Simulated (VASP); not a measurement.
A run of VASP 6.6.1 is set up as follows.

File INCAR:

```
ALGO = Normal
EDIFF = 1E-7
EDIFFG = -0.01
ENCUT = 500
GGA = PS
GGA_COMPAT = False
IBRION = 2
ISIF = 3
ISMEAR = -1
LASPH = True
LCHARG = False
LREAL = False
LWAVE = False
NELM = 120
NELMIN = 4
NSW = 60
PREC = Accurate
SIGMA = 0.1
```

KPOINTS

```
k-points
0
Gamma
  6 6 3
```

The input POSCAR:

```
Tl
1.0
    3.4560000000      0.0000000000      0.0000000000
   -1.7280000000      2.9929838000      0.0000000000
    0.0000000000      0.0000000000      5.5250000000
Tl
2
Direct
    0.3333333300      0.6666666700      0.2500000000
    0.6666666700      0.3333333300      0.7500000000
```

Potentials or basis: VASP PAW PBE potentials, release 64 (Tl_d).

Command:

```console
$ cat potpaw_PBE.64/Tl_d/POTCAR > POTCAR
$ mpirun -np 1 vasp_std > vasp.out
```

Problem. Predict the relaxed volume.

Solution. 28.61 Å³/atom.

Problem. What does it give for the band gap on the k mesh?

Solution. Zero (bands 13 and 14 overlap by 2.69 eV).

Final structure:
```xyz
2
Lattice="3.4987 0.0000 0.0000 -1.7494 3.0300 0.0000 0.0000 0.0000 5.3984" Properties=species:S:1:pos:R:3 pbc="T T T"
Tl    0.0000    2.0200    1.3496
Tl    1.7494    1.0100    4.0488
```

Caveat: the k points lie up to 0.39 Å⁻¹ apart in the final cell, too coarse for converged energies and pressures of a metal; the PAW data sets were made with another functional, which shifts forces and pressure a little; spin-orbit coupling is left out, which moves the levels of the heavy elements.

Run time: the PBEsol cell relaxation behind this (2 atoms in its input) needed 45 s of wall time on one MPI rank of Intel Xeon 8481C. The host was shared, so the time is rough.
